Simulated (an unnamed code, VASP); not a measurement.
# Mg2Br3: VASP beside the unnamed code

```
CELL_PARAMETERS angstrom
4.11280 0.00000 0.00000
-2.05640 3.56179 0.00000
0.00000 0.00000 10.47110
ATOMIC_POSITIONS crystal
Mg 0.33333 0.66667 0.17295
Mg 0.66667 0.33333 0.82705
Br 0.00000 0.00000 0.00000
Br 0.33333 0.66667 0.69671
Br 0.66667 0.33333 0.30329
```

Alike in both runs: functional PBE; k mesh 12 × 12 × 4; occupations gaussian, width 0.1 eV; no spin polarisation.

The unnamed code relaxed the structure, and its values are those at the end. VASP's run is a single point on that final structure, the one shown.

```csv
,VASP,unnamed code
version,VASP 6.6.1,unnamed code
potentials or method,"VASP PAW PBE potentials, release 64 (Mg, Br)","scalar-relativistic, plane waves, PAW"
plane-wave cutoff (eV),520,420
valence electrons in the cell,25,41
```

The unnamed code gave:

| Item | Value |
| --- | --- |
| gap on the k mesh at the Fermi level (eV) | none |
| pressure (GPa) | 0.0 |
| rms of the force components (eV/Å) | 0.000 |

**Question.** Which values does VASP return?

**Answer.** gap on the k mesh at the Fermi level (eV): none; pressure (GPa): -0.1; rms of the force components (eV/Å): 0.004.

A gap of «none» marks a metal or a gap that the smearing closes. VASP's potentials hold 25 valence electrons a cell and the unnamed code's 41, so a difference there can come from the potentials and not from the codes.

Time and hardware:

|  | VASP | unnamed code |
| --- | --- | --- |
| wall time | not given | 56 s |
| run on | 1 core | 1 thread |
| processor | AMD EPYC 9R45 (Zen 5) | Intel Xeon Platinum 8581C (Emerald Rapids) |
| launch command | `mpirun -np 1 vasp_std > vasp.out` | `dft run input.yaml --threads 1 --pin off --max-ram 2560MiB --backend cpu --events-out ev --progress --plain --runs-dir out` |

Each time is that of a single run on a host shared with other jobs, which can slow it. The unnamed code's time covers its whole relaxation, of 7 steps. The unnamed code was a development build.
